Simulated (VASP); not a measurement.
# Si2W (I4/mmm) in VASP: relaxation of shape and atoms at fixed volume with r2SCAN

Aim: the relaxation of shape and atoms at fixed volume of Si2W with r2SCAN.

All numbers are computed with VASP 6.6.1; they aren't measurements. Logs are shortened: lines on timing, memory, paths and dates and some standing lists are left out, and cuts for length are marked.

## (1) The cell of the first run

It takes space group I4/mmm (No. 139, tetragonal). Conventional cell: a = 3.230 Å, b = 3.230 Å, c = 7.863 Å, α = 90.00°, β = 90.00°, γ = 90.00°. Within 3.4 Å of Si (site symmetry 4mm) lie 9 Si at 2.60 to 3.23 Å and 5 W at 2.63 Å. W (site symmetry 4/mmm) has 10 Si at 2.63 Å and 4 W at 3.23 Å within 3.5 Å.

## (2) Relaxation of shape and atoms at fixed volume, r2SCAN

Input file POSCAR:

```
Si2W
1.0
   -1.6151333684      1.6151333684      3.9315228041
    1.6151333684     -1.6151333684      3.9315228041
    1.6151333684      1.6151333684     -3.9315228041
Si W
2 1
Direct
    0.3346991112      0.3346991112      0.0000000000
    0.6653008888      0.6653008888      0.0000000000
    0.0000000000      0.0000000000      0.0000000000
```

Input file INCAR.step1:

```
SYSTEM = Si2W
ALGO = Normal ; EDIFF = 1E-5
EDIFFG = -0.005 ; ENCUT = 550
GGA = PE ; GGA_COMPAT = .FALSE.
IBRION = 2 ; ISIF = 3
ISMEAR = 0 ; LASPH = .TRUE.
LCHARG = .FALSE. ; LREAL = .FALSE.
LWAVE = .TRUE. ; NELM = 120
NELMIN = 4 ; NSW = 100
PREC = Accurate ; SIGMA = 0.05
```

Input file INCAR.step2:

```
SYSTEM = Si2W
ALGO = Normal ; EDIFF = 1E-7
EDIFFG = -0.02 ; ENCUT = 550
GGA_COMPAT = .FALSE. ; IBRION = 2
ISIF = 4 ; ISMEAR = 0
ISTART = 1 ; LASPH = .TRUE.
LCHARG = .FALSE. ; LMIXTAU = .TRUE.
LREAL = .FALSE. ; LWAVE = .FALSE.
METAGGA = R2SCAN ; NELM = 120
NELMIN = 4 ; NSW = 60
PREC = Accurate ; SIGMA = 0.05
```

Input file KPOINTS:

```
k-points
0
G
  14 14 14
  0 0 0
```

Potentials or basis: VASP PAW PBE potentials, release 64 (Si, W_sv).

Run with:

```bash
$ cat potpaw_PBE.64/Si/POTCAR potpaw_PBE.64/W_sv/POTCAR > POTCAR
$ cp INCAR.step1 INCAR
$ mpirun -np 1 vasp_std > vasp.out
$ cp INCAR.step2 INCAR
$ mpirun -np 1 vasp_std > vasp.out
```

OUTCAR:

```text
SYSTEM = Si2W
   EDIFF = 1E-7
   EDIFFG = -0.02
   ENCUT = 550
   IBRION = 2
   ISIF = 4
   ISMEAR = 0
   ISTART = 1
   LASPH = .TRUE.
   LREAL = .FALSE.
   METAGGA = R2SCAN
   NELM = 120
   NELMIN = 4
   NSW = 60
   PREC = Accurate

 ion  position               nearest neighbor table
   1  0.335  0.335  0.000-   2 2.60   3 2.63   3 2.63   3 2.63   3 2.63   3 2.63   2 2.64   2 2.64
                             2 2.64   2 2.64
   2  0.665  0.665  0.000-   1 2.60   3 2.63   3 2.63   3 2.63   3 2.63   3 2.63   1 2.64   1 2.64
                             1 2.64   1 2.64
   3  0.000  0.000  0.000-   2 2.63   2 2.63   2 2.63   1 2.63   2 2.63   1 2.63   1 2.63   1 2.63
                             1 2.63   2 2.63

  LATTYP: Found a body centered tetragonal cell.
 ALAT       =     3.2302667368
 C/A-ratio  =     2.4341784282

  Lattice vectors:

 A1 = (  -1.6151333684,   1.6151333684,   3.9315228041)
 A2 = (   1.6151333684,  -1.6151333684,   3.9315228041)
 A3 = (   1.6151333684,   1.6151333684,  -3.9315228041)

Analysis of symmetry for initial positions (statically):
=====================================================================
 Subroutine PRICEL returns:
 Original cell was already a primitive cell.

 Routine SETGRP: Setting up the symmetry group for a
 body centered tetragonal supercell.

 Subroutine GETGRP returns: Found 16 space group operations
 (whereof 16 operations were pure point group operations)
 out of a pool of 16 trial point group operations.

The static configuration has the point symmetry D_4h.

Analysis of symmetry for dynamics (positions and initial velocities):
=====================================================================
 Subroutine PRICEL returns:
 Original cell was already a primitive cell.

 Routine SETGRP: Setting up the symmetry group for a
 body centered tetragonal supercell.

 Subroutine GETGRP returns: Found 16 space group operations
 (whereof 16 operations were pure point group operations)
 out of a pool of 16 trial point group operations.

The dynamic configuration has the point symmetry D_4h.

 Subroutine INISYM returns: Found 16 space group operations
 (whereof 16 operations are pure point group operations),
 and found     1 'primitive' translations

----------------------------------------------------------------------------------------

                                     Primitive cell

  volume of cell :      41.0240

  direct lattice vectors                    reciprocal lattice vectors
    -1.615133368  1.615133368  3.931522804     0.000000000  0.309571958  0.127177184
     1.615133368 -1.615133368  3.931522804     0.309571958  0.000000000  0.127177184
     1.615133368  1.615133368 -3.931522804     0.309571958  0.309571958  0.000000000

  length of vectors
     4.546887194  4.546887194  4.546887194     0.334677208  0.334677208  0.437800862

  position of ions in fractional coordinates (direct lattice)
     0.334699111  0.334699111  0.000000000
     0.665300889  0.665300889  0.000000000
     0.000000000  0.000000000  0.000000000

  ion indices of the primitive-cell ions
   primitive index   ion index
                 1           1
                 2           2
                 3           3

----------------------------------------------------------------------------------------

 KPOINTS: k-points

Automatic generation of k-mesh.
 Grid dimensions read from file:
 generate k-points for:   14   14   14

 Generating k-lattice:

  Cartesian coordinates                     Fractional coordinates (reciprocal lattice)
     0.000000000  0.022112283  0.009084085     0.071428571  0.000000000  0.000000000
     0.022112283  0.000000000  0.009084085     0.000000000  0.071428571  0.000000000
     0.022112283  0.022112283  0.000000000     0.000000000  0.000000000  0.071428571

  Length of vectors
     0.023905515  0.023905515  0.031271490

  Shift w.r.t. Gamma in fractional coordinates (k-lattice)
     0.000000000  0.000000000  0.000000000

 Subroutine IBZKPT returns following result:
 ===========================================

 Found    244 irreducible k-points:

 Following reciprocal coordinates:
            Coordinates               Weight
  0.000000  0.000000  0.000000      1.000000
  0.071429 -0.000000  0.000000      8.000000
  0.142857 -0.000000  0.000000      8.000000
  0.214286  0.000000 -0.000000      8.000000
  0.285714  0.000000  0.000000      8.000000
  0.357143  0.000000  0.000000      8.000000
[... 16 lines left out ...]
  0.214286  0.142857 -0.000000     16.000000
  0.285714  0.142857 -0.000000     16.000000
 [... further k-points ...]
   k-points           NKPTS =    244   k-points in BZ     NKDIM =    244   number of bands    NBANDS=     15
   number of dos      NEDOS =    301   number of ions     NIONS =      3
   total plane-waves  NPLWV =  46656
   dimension x,y,z NGX =    36 NGY =   36 NGZ =   36
   dimension x,y,z NGXF=    72 NGYF=   72 NGZF=   72
   ions per type =               2   1
   NGX,Y,Z   is equivalent  to a cutoff of  13.16, 13.16, 13.16 a.u.
   NGXF,Y,Z  is equivalent  to a cutoff of  26.33, 26.33, 26.33 a.u.
 SYSTEM =  Si2W
   PREC   = accura    normal or accurate (medium, high low for compatibility)
   ISTART =      1    job   : 0-new  1-cont  2-samecut
   ICHARG =      0    charge: 1-file 2-atom 10-const
   ISPIN  =      1    spin polarized calculation?
   LNONCOLLINEAR =      F non collinear calculations
   LSORBIT =      F    spin-orbit coupling
   LASPH  =      T    aspherical Exc in radial PAW
   ENCUT  =  550.0 eV  40.42 Ry    6.36 a.u.   8.69  8.69  8.69*2*pi/ulx,y,z
   NELM   =    120;   NELMIN=  4; NELMDL=  0     # of ELM steps
   EDIFF  = 0.1E-06   stopping-criterion for ELM
   LREAL  =      F    real-space projection
   EDIFFG = -.2E-01   stopping-criterion for IOM
   NSW    =     60    number of steps for IOM
   IBRION =      2    ionic relax: 0-MD 1-quasi-New 2-CG
   NFREE  =      1    steps in history (QN), initial steepest desc. (CG)
   ISIF   =      4    stress and relaxation
   ISYM   =      2    0-nonsym 1-usesym 2-fastsym
   POTIM  = 0.5000    time-step for ionic-motion
   TEBEG  =    0.0;   TEEND  =   0.0 temperature during run
   PSTRESS=    0.0 pullay stress
   NELECT =      22.0000    total number of electrons
   NUPDOWN=      -1.0000    fix difference up-down
   EMIN   =  10.00;   EMAX   =-10.00  energy-range for DOS
   EFERMI =   0.00;   METHOD = LEGACY
   ISMEAR =     0;   SIGMA  =   0.05  broadening in eV -4-tet -1-fermi 0-gaus
   EFERMI_NEDOS =   21; number of points for ismear=-14 and -15
   IALGO  =     38    algorithm
   IMIX   =      4    mixing-type and parameters
     AMIX     =   0.40;   BMIX     =  1.00
     AMIX_MAG =   1.60;   BMIX_MAG =  1.00
  volume/ion in A,a.u.               =      13.67        92.28
  Fermi-wavevector in a.u.,A,eV,Ry     =   1.330056  2.513441 24.069366  1.769048
  Thomas-Fermi vector in A             =   2.459172
   LORBIT       =      0    0 simple, 1 ext, 2 COOP (PROOUT), +10 PAW based schemes
   METAGGA = R2SCAN    functional components
   LHFCALC =     F    Hartree Fock is set to
   AEXX    =    0.0000 exact exchange contribution
   IVDW    =     0    specifies the selected vdW correction
   LEPSILON=     F    determine dielectric tensor
   LRPA    =     F    only Hartree local field effects (RPA)
 conjugate gradient relaxation of ions
 non-spin polarized calculation
 Gauss-broadening in eV      SIGMA  =   0.05
  energy-cutoff  :      550.00
  volume of cell :       41.02
 maximum number of plane-waves:      1221
   NGX = 17   NGY = 17   NGZ = 17

--------------------------------------- Ionic step        1  -------------------------------------------

 number of electron      22.0000000 magnetization

 Free energy of the ion-electron system (eV)
  ---------------------------------------------------
  ext. energy  EPLUGINS =         0.00000000
  ---------------------------------------------------
  free energy    TOTEN  =       -69.80600888 eV

  energy without entropy =      -69.80587477  energy(sigma->0) =      -69.80594183

------------------------ aborting loop because EDIFF is reached ----------------------------------------

  FORCE on cell =-STRESS in cart. coord.  units (eV):
  Direction    XX          YY          ZZ          XY          YZ          ZX
  --------------------------------------------------------------------------------------
  -------------------------------------------------------------------------------------
  Total       -0.9324199     -0.9324199     -1.3609519      0.0000000     -0.0000000      0.0000000
  in kB      -36.4153553    -36.4153553    -53.1515337      0.0000000     -0.0000000      0.0000000
  external PRESSURE =     -41.9940815 kB  Pullay stress =       0.0000000 kB
[... 96 lines left out ...]
  energy  without entropy=      -69.8066478281  energy(sigma->0) =      -69.80671380

--------------------------------------- Ionic step        4  -------------------------------------------

 number of electron      22.0000000 magnetization

 Free energy of the ion-electron system (eV)
  ---------------------------------------------------
  ext. energy  EPLUGINS =         0.00000000
  ---------------------------------------------------
  free energy    TOTEN  =       -69.80681521 eV

  energy without entropy =      -69.80668318  energy(sigma->0) =      -69.80674919

 E-fermi :  11.7316     XC(G=0): -13.4256

 val. band max:       11.6270598356   @ k =  -0.3571  -0.4286   0.3571
 cond. band min:      11.7497412535   @ k =  -0.4286  -0.4286   0.2857
 fundamental gap:      0.1226814179
 Fermi energy:        11.7315762590

 k-point     1 :       0.0000    0.0000    0.0000
  band No.  band energies     occupation
      1     -64.0740      2.00000
      2     -27.6833      2.00000
      3     -27.6704      2.00000
      4     -27.6704      2.00000
      5      -3.0087      2.00000
      6       4.5783      2.00000
      7       7.8862      2.00000
      8       8.3994      2.00000
      9       8.7044      2.00000
     10       8.7044      2.00000
     11      12.2655      0.00000
     12      14.6114      0.00000
     13      14.8064      0.00000
     14      14.8064      0.00000
     15      14.9711      0.00000
[... 397 lines left out ...]
 k-point    24 :       0.2857    0.1429   -0.0000
  band No.  band energies     occupation
      1     -64.0676      2.00000
      2     -27.8006      2.00000
      3     -27.6985      2.00000
      4     -27.6710      2.00000
      5      -0.8967      2.00000
      6       3.6207      2.00000
      7       5.8933      2.00000
      8       7.6880      2.00000
      9       8.6323      2.00000
     10       9.1464      2.00000
     11       9.6973      2.00000
     12      13.8412      0.00000
     13      14.3551      0.00000
     14      15.6645      0.00000
     15      16.6411      0.00000

 [... further k-points ...]

------------------------ aborting loop because EDIFF is reached ----------------------------------------

  FORCE on cell =-STRESS in cart. coord.  units (eV):
  Direction    XX          YY          ZZ          XY          YZ          ZX
  --------------------------------------------------------------------------------------
  -------------------------------------------------------------------------------------
  Total       -1.0332905     -1.0332905     -1.0321696      0.0000000      0.0000000      0.0000000
  in kB      -40.3548226    -40.3548226    -40.3110480      0.0000000      0.0000000      0.0000000
  external PRESSURE =     -40.3402311 kB  Pullay stress =       0.0000000 kB
[... 18 lines left out ...]
  FREE ENERGIE OF THE ION-ELECTRON SYSTEM (eV)
  ---------------------------------------------------
  free  energy   TOTEN  =       -69.8068152098 eV

  energy  without entropy=      -69.8066831757  energy(sigma->0) =      -69.80674919

 reached required accuracy - stopping structural energy minimisation
```

Wall time 77 min (1 thread of Intel Xeon 8259CL, shared host); peak memory 0.35 GiB.

Results:

```
Free energy               : -69.8068 eV
Energy gained by relaxing : 0.3 meV/atom
Ionic steps               : 4
Pressure after relaxing   : -4.0 GPa
Band gap on the k mesh    : zero (bands 11 and 12 overlap by 1.23 eV)
```

Step by step:
```tsv
step	energy change (eV)	largest force (eV/Å)	pressure (GPa)	volume (Å³)
1	0.0000	0.0768	-4.20	41.02
2	-0.0004	0.0100	-3.95	41.02
3	-0.0008	0.0246	-4.05	41.02
4	-0.0008	0.0000	-4.03	41.02
```

Final structure:
```cif
data_structure
_symmetry_space_group_name_H-M 'P 1'
_symmetry_Int_Tables_number 1
_cell_length_a 4.5398
_cell_length_b 4.5398
_cell_length_c 4.5398
_cell_angle_alpha 138.263
_cell_angle_beta 138.263
_cell_angle_gamma 60.500
_cell_volume 41.02
loop_
_atom_site_label
_atom_site_type_symbol
_atom_site_fract_x
_atom_site_fract_y
_atom_site_fract_z
_atom_site_occupancy
Si1 Si 0.33514 0.33514 0.00000 1
Si2 Si 0.66486 0.66486 0.00000 1
W1 W 0.00000 0.00000 0.00000 1
```

Levels at points of the mesh, in eV from the Fermi level:
| k point | band 9 | band 10 | band 11 | band 12 | band 13 | band 14 |
| --- | --- | --- | --- | --- | --- | --- |
| (0.00, 0.00, 0.00) | -3.03 | -3.03 | 0.53 | 2.88 | 3.07 | 3.07 |
| (0.50, 0.00, 0.00) | -3.00 | -2.82 | -0.50 | 2.87 | 2.88 | 4.14 |
| (0.50, 0.50, 0.00) | -5.27 | -3.40 | -2.03 | 2.99 | 3.16 | 3.30 |
| (0.50, 0.50, 0.50) | -1.00 | -1.00 | -0.54 | -0.54 | 0.72 | 4.87 |

Caveat: the PAW data sets were made with another functional, which shifts forces and pressure a little; spin-orbit coupling is left out, which moves the levels of the heavy elements.

The gap in the log of VASP goes by the Fermi energy; the results here count the filled bands.